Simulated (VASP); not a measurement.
# KLi2VF6 (Fm-3m) in VASP: further runs

KLi2VF6 is run at these levels: PBEsol, PBE; tasks: single point.

Program: VASP 6.6.1. These are calculated values, not measurements. Logs are shortened: lines on timing, memory, paths and dates and some standing lists are left out, and cuts for length are marked.

## (1) The cell of the first run

It takes space group Fm-3m (No. 225, cubic). The conventional cell has a = 8.064 Å, b = 8.064 Å, c = 8.064 Å, α = 90.00°, β = 90.00°, γ = 90.00°. Within 2.3 Å of F (site symmetry 4mm) lie 1 V at 1.73 Å and 1 K at 2.30 Å. K (site symmetry m-3m) has 6 F at 2.30 Å within 3.0 Å. Within 2.3 Å of V (site symmetry m-3m) lie 6 F at 1.73 Å. Li (site symmetry -43m) has 12 F at 2.86 Å and 4 K at 3.49 Å and 4 V at 3.49 Å within 3.8 Å.

## (2) Single point, PBEsol

Contents of INCAR:

```
PREC = Accurate
ENCUT = 750
EDIFF = 1E-6
ISMEAR = -1
SIGMA = 0.1
LREAL = False
LASPH = True
NELM = 120
ALGO = Normal
ISIF = 2
LWAVE = False
LCHARG = False
GGA = PS
NBANDS = 46
GGA_COMPAT = False
```

Contents of KPOINTS:

```
regular mesh
0
Gamma
  4 4 4
```

Contents of POSCAR:

```
KLi2VF6
1.0
    0.0000000000      4.0317800000      4.0317800000
    4.0317800000      0.0000000000      4.0317800000
    4.0317800000      4.0317800000      0.0000000000
F K V Li
6 1 1 2
Direct
    0.7850000000      0.2150000000      0.2150000000
    0.2150000000      0.7850000000      0.2150000000
    0.2150000000      0.7850000000      0.7850000000
    0.7850000000      0.2150000000      0.7850000000
    0.2150000000      0.2150000000      0.7850000000
    0.7850000000      0.7850000000      0.2150000000
    0.5000000000      0.5000000000      0.5000000000
    0.0000000000      0.0000000000      0.0000000000
    0.2500000000      0.2500000000      0.2500000000
    0.7500000000      0.7500000000      0.7500000000
```

Potentials or basis: VASP PAW PBE potentials, release 64 (F, K_sv, V_sv, Li_sv).

Launch:

```bash
> cat potpaw_PBE.64/F/POTCAR potpaw_PBE.64/K_sv/POTCAR potpaw_PBE.64/V_sv/POTCAR potpaw_PBE.64/Li_sv/POTCAR > POTCAR
> mpirun -np 1 vasp_std > vasp.out
```

OUTCAR:

```text
PREC = Accurate
   ENCUT = 750
   EDIFF = 1E-6
   ISMEAR = -1
   LREAL = False
   LASPH = True
   NELM = 120
   ISIF = 2
   GGA = PS

 ion  position               nearest neighbor table
   1  0.785  0.215  0.215-   8 1.73   7 2.30
   2  0.215  0.785  0.215-   8 1.73   7 2.30
   3  0.215  0.785  0.785-   8 1.73   7 2.30
   4  0.785  0.215  0.785-   8 1.73   7 2.30
   5  0.215  0.215  0.785-   8 1.73   7 2.30
   6  0.785  0.785  0.215-   8 1.73   7 2.30
   7  0.500  0.500  0.500-   1 2.30   2 2.30   3 2.30   4 2.30   5 2.30   6 2.30
   8  0.000  0.000  0.000-   1 1.73   2 1.73   3 1.73   4 1.73   5 1.73   6 1.73
   9  0.250  0.250  0.250-
  10  0.750  0.750  0.750-

  LATTYP: Found a face centered cubic cell.
 ALAT       =     8.0635600000

  Lattice vectors:

 A1 = (   0.0000000000,   4.0317800000,   4.0317800000)
 A2 = (   4.0317800000,   0.0000000000,   4.0317800000)
 A3 = (   4.0317800000,   4.0317800000,   0.0000000000)

Analysis of symmetry for initial positions (statically):
=====================================================================
 Subroutine PRICEL returns:
 Original cell was already a primitive cell.

 Routine SETGRP: Setting up the symmetry group for a
 face centered cubic supercell.

 Subroutine GETGRP returns: Found 48 space group operations
 (whereof 48 operations were pure point group operations)
 out of a pool of 48 trial point group operations.

The static configuration has the point symmetry O_h .

Analysis of symmetry for dynamics (positions and initial velocities):
=====================================================================
 Subroutine PRICEL returns:
 Original cell was already a primitive cell.

 Routine SETGRP: Setting up the symmetry group for a
 face centered cubic supercell.

 Subroutine GETGRP returns: Found 48 space group operations
 (whereof 48 operations were pure point group operations)
 out of a pool of 48 trial point group operations.

The dynamic configuration has the point symmetry O_h .

 Subroutine INISYM returns: Found 48 space group operations
 (whereof 48 operations are pure point group operations),
 and found     1 'primitive' translations

----------------------------------------------------------------------------------------

                                     Primitive cell

  volume of cell :     131.0752

  direct lattice vectors                    reciprocal lattice vectors
     0.000000000  4.031780000  4.031780000    -0.124014703  0.124014703  0.124014703
     4.031780000  0.000000000  4.031780000     0.124014703 -0.124014703  0.124014703
     4.031780000  4.031780000  0.000000000     0.124014703  0.124014703 -0.124014703

  length of vectors
     5.701797957  5.701797957  5.701797957     0.214799767  0.214799767  0.214799767

  position of ions in fractional coordinates (direct lattice)
     0.785000000  0.215000000  0.215000000
     0.215000000  0.785000000  0.215000000
     0.215000000  0.785000000  0.785000000
     0.785000000  0.215000000  0.785000000
     0.215000000  0.215000000  0.785000000
     0.785000000  0.785000000  0.215000000
     0.500000000  0.500000000  0.500000000
     0.000000000  0.000000000  0.000000000
     0.250000000  0.250000000  0.250000000
     0.750000000  0.750000000  0.750000000

  ion indices of the primitive-cell ions
   primitive index   ion index
                 1           1
                 2           2
                 3           3
                 4           4
                 5           5
                 6           6
                 7           7
                 8           8
                 9           9
                10          10

----------------------------------------------------------------------------------------

 KPOINTS: regular mesh

Automatic generation of k-mesh.
 Grid dimensions read from file:
 generate k-points for:    4    4    4

 Generating k-lattice:

  Cartesian coordinates                     Fractional coordinates (reciprocal lattice)
    -0.031003676  0.031003676  0.031003676     0.250000000  0.000000000  0.000000000
     0.031003676 -0.031003676  0.031003676     0.000000000  0.250000000  0.000000000
     0.031003676  0.031003676 -0.031003676     0.000000000  0.000000000  0.250000000

  Length of vectors
     0.053699942  0.053699942  0.053699942

  Shift w.r.t. Gamma in fractional coordinates (k-lattice)
     0.000000000  0.000000000  0.000000000

 Subroutine IBZKPT returns following result:
 ===========================================

 Found      8 irreducible k-points:

 Following reciprocal coordinates:
            Coordinates               Weight
  0.000000  0.000000  0.000000      1.000000
  0.250000  0.000000  0.000000      8.000000
  0.500000  0.000000  0.000000      4.000000
  0.250000  0.250000  0.000000      6.000000
  0.500000  0.250000  0.000000     24.000000
 -0.250000  0.250000  0.000000     12.000000
  0.500000  0.500000  0.000000      3.000000
 -0.250000  0.500000  0.250000      6.000000
   k-points           NKPTS =      8   k-points in BZ     NKDIM =      8   number of bands    NBANDS=     46
   number of dos      NEDOS =    301   number of ions     NIONS =     10
   total plane-waves  NPLWV = 157464
   dimension x,y,z NGX =    54 NGY =   54 NGZ =   54
   dimension x,y,z NGXF=   108 NGYF=  108 NGZF=  108
   ions per type =               6   1   1   2
   NGX,Y,Z   is equivalent  to a cutoff of  15.74, 15.74, 15.74 a.u.
   NGXF,Y,Z  is equivalent  to a cutoff of  31.49, 31.49, 31.49 a.u.
 SYSTEM =  unknown system
   PREC   = accura    normal or accurate (medium, high low for compatibility)
   ISTART =      0    job   : 0-new  1-cont  2-samecut
   ICHARG =      2    charge: 1-file 2-atom 10-const
   ISPIN  =      1    spin polarized calculation?
   LNONCOLLINEAR =      F non collinear calculations
   LSORBIT =      F    spin-orbit coupling
   LASPH  =      T    aspherical Exc in radial PAW
   ENCUT  =  750.0 eV  55.12 Ry    7.42 a.u.  12.73 12.73 12.73*2*pi/ulx,y,z
   NELM   =    120;   NELMIN=  2; NELMDL= -5     # of ELM steps
   EDIFF  = 0.1E-05   stopping-criterion for ELM
   LREAL  =      F    real-space projection
   EDIFFG = 0.1E-04   stopping-criterion for IOM
   NSW    =      0    number of steps for IOM
   IBRION =     -1    ionic relax: 0-MD 1-quasi-New 2-CG
   NFREE  =      0    steps in history (QN), initial steepest desc. (CG)
   ISIF   =      2    stress and relaxation
   ISYM   =      2    0-nonsym 1-usesym 2-fastsym
   POTIM  = 0.5000    time-step for ionic-motion
   TEBEG  =    0.0;   TEEND  =   0.0 temperature during run
   PSTRESS=    0.0 pullay stress
   NELECT =      70.0000    total number of electrons
   NUPDOWN=      -1.0000    fix difference up-down
   EMIN   =  10.00;   EMAX   =-10.00  energy-range for DOS
   EFERMI =   0.00;   METHOD = LEGACY
   ISMEAR =    -1;   SIGMA  =   0.10  broadening in eV -4-tet -1-fermi 0-gaus
   EFERMI_NEDOS =   21; number of points for ismear=-14 and -15
   IALGO  =     38    algorithm
   IMIX   =      4    mixing-type and parameters
     AMIX     =   0.40;   BMIX     =  1.00
     AMIX_MAG =   1.60;   BMIX_MAG =  1.00
  volume/ion in A,a.u.               =      13.11        88.45
  Fermi-wavevector in a.u.,A,eV,Ry     =   1.328212  2.509956 24.002674  1.764147
  Thomas-Fermi vector in A             =   2.457466
   LORBIT       =      0    0 simple, 1 ext, 2 COOP (PROOUT), +10 PAW based schemes
   GGA     = PS    functional components
   LHFCALC =     F    Hartree Fock is set to
   AEXX    =    0.0000 exact exchange contribution
   IVDW    =     0    specifies the selected vdW correction
   LEPSILON=     F    determine dielectric tensor
   LRPA    =     F    only Hartree local field effects (RPA)
 non-spin polarized calculation
  energy-cutoff  :      750.00
  volume of cell :      131.08
 maximum number of plane-waves:      6183
 NGX is ok and might be reduce to    54

 number of electron      70.0000002 magnetization

 Free energy of the ion-electron system (eV)
  ---------------------------------------------------
  ext. energy  EPLUGINS =         0.00000000
  ---------------------------------------------------
  free energy    TOTEN  =       -48.62466125 eV

  energy without entropy =      -48.30054485  energy(sigma->0) =      -48.46260305

 E-fermi :   4.5216     XC(G=0):  -9.0887

 val. band max:        4.4547661974   @ k =   0.5000   0.0000   0.0000
 cond. band min:       4.5243806348   @ k =   0.5000   0.2500   0.0000
 fundamental gap:      0.0696144373
 Fermi energy:         4.5216490983

 k-point     1 :       0.0000    0.0000    0.0000
  band No.  band energies     occupation
      1     -61.4441      2.00000
      2     -44.9879      2.00000
      3     -44.9875      2.00000
      4     -35.8139      2.00000
      5     -35.8139      2.00000
      6     -35.8139      2.00000
[... 38 lines left out ...]
     45      10.2734      0.00000
     46      10.2734      0.00000

 k-point     2 :       0.2500    0.0000    0.0000
  band No.  band energies     occupation
      1     -61.4441      2.00000
      2     -44.9878      2.00000
      3     -44.9875      2.00000
      4     -35.8141      2.00000
      5     -35.8139      2.00000
      6     -35.8139      2.00000
[... 38 lines left out ...]
     45       9.3558      0.00000
     46       9.3558      0.00000

 k-point     3 :       0.5000    0.0000    0.0000
  band No.  band energies     occupation
      1     -61.4441      2.00000
      2     -44.9877      2.00000
      3     -44.9877      2.00000
      4     -35.8142      2.00000
      5     -35.8139      2.00000
      6     -35.8139      2.00000
[... 234 lines left out ...]
     45       9.2989      0.00000
     46       9.2989      0.00000

 k-point     8 :      -0.2500    0.5000    0.2500
  band No.  band energies     occupation
      1     -61.4441      2.00000
      2     -44.9877      2.00000
      3     -44.9877      2.00000
      4     -35.8140      2.00000
      5     -35.8140      2.00000
      6     -35.8140      2.00000
[... 38 lines left out ...]
     45       8.4393      0.00000
     46       9.0948      0.00000

------------------------ aborting loop because EDIFF is reached ----------------------------------------

  FORCE on cell =-STRESS in cart. coord.  units (eV):
  Direction    XX          YY          ZZ          XY          YZ          ZX
  --------------------------------------------------------------------------------------
  -------------------------------------------------------------------------------------
  Total       20.2943998     20.2943998     20.2943998     -0.0000000     -0.0000000      0.0000000
  in kB      248.0654718    248.0654718    248.0654718     -0.0000000     -0.0000000      0.0000000
  external PRESSURE =     248.0654718 kB  Pullay stress =       0.0000000 kB

 VOLUME and BASIS-vectors are now :
 -----------------------------------------------------------------------------
  energy-cutoff  :      750.00
  volume of cell :      131.08
      direct lattice vectors                 reciprocal lattice vectors
     0.000000000  4.031780000  4.031780000    -0.124014703  0.124014703  0.124014703
     4.031780000  0.000000000  4.031780000     0.124014703 -0.124014703  0.124014703
     4.031780000  4.031780000  0.000000000     0.124014703  0.124014703 -0.124014703

 POSITION                                       TOTAL-FORCE (eV/Angst)
 -----------------------------------------------------------------------------------
      1.73367      4.03178      4.03178         3.997497      0.000000      0.000000
      4.03178      1.73367      4.03178         0.000000      3.997497      0.000000
      6.32989      4.03178      4.03178        -3.997497      0.000000      0.000000
      4.03178      6.32989      4.03178         0.000000     -3.997497      0.000000
      4.03178      4.03178      1.73367         0.000000      0.000000      3.997497
      4.03178      4.03178      6.32989         0.000000      0.000000     -3.997497
      4.03178      4.03178      4.03178         0.000000      0.000000      0.000000
      0.00000      0.00000      0.00000         0.000000      0.000000      0.000000
      2.01589      2.01589      2.01589         0.000000     -0.000000      0.000000
      6.04767      6.04767      6.04767        -0.000000     -0.000000      0.000000
 -----------------------------------------------------------------------------------
    total drift:                                0.000000      0.000000      0.000000

  FREE ENERGIE OF THE ION-ELECTRON SYSTEM (eV)
  ---------------------------------------------------
  free  energy   TOTEN  =       -48.6246612539 eV

  energy  without entropy=      -48.3005448529  energy(sigma->0) =      -48.46260305
```

It took 3.6 min on 1 thread of Intel Xeon (Emerald Rapids), shared host; peak memory 0.44 GiB.

What came out:

| Item | Value |
| --- | --- |
| Free energy | -48.6247 eV |
| Pressure | 24.8 GPa |
| Largest force | 3.997 eV/Å |
| Band gap on the k mesh | zero (bands 35 and 36 overlap by 0.21 eV) |

Forces in eV/Å, atoms in the order of the input:
```
F    3.997  0.000  0.000
F    0.000  3.997  0.000
F   -3.997  0.000  0.000
F    0.000 -3.997  0.000
F    0.000  0.000  3.997
F    0.000  0.000 -3.997
K    0.000  0.000  0.000
V    0.000  0.000  0.000
Li   0.000  0.000  0.000
Li   0.000  0.000  0.000
```

Caveat: the cell stands under pressure; the PAW data sets were made with another functional, which shifts forces and pressure a little; the run has no spin polarisation; semilocal functionals often make such compounds metallic where correlation or magnetic order opens a gap, which also shifts bond lengths. With open d or f shells a metallic result of PBEsol can be an artefact of self-interaction; +U or a hybrid may open a gap.

[end of part 1 of 2]

The gap in the log of VASP goes by the Fermi energy; the results here count the filled bands.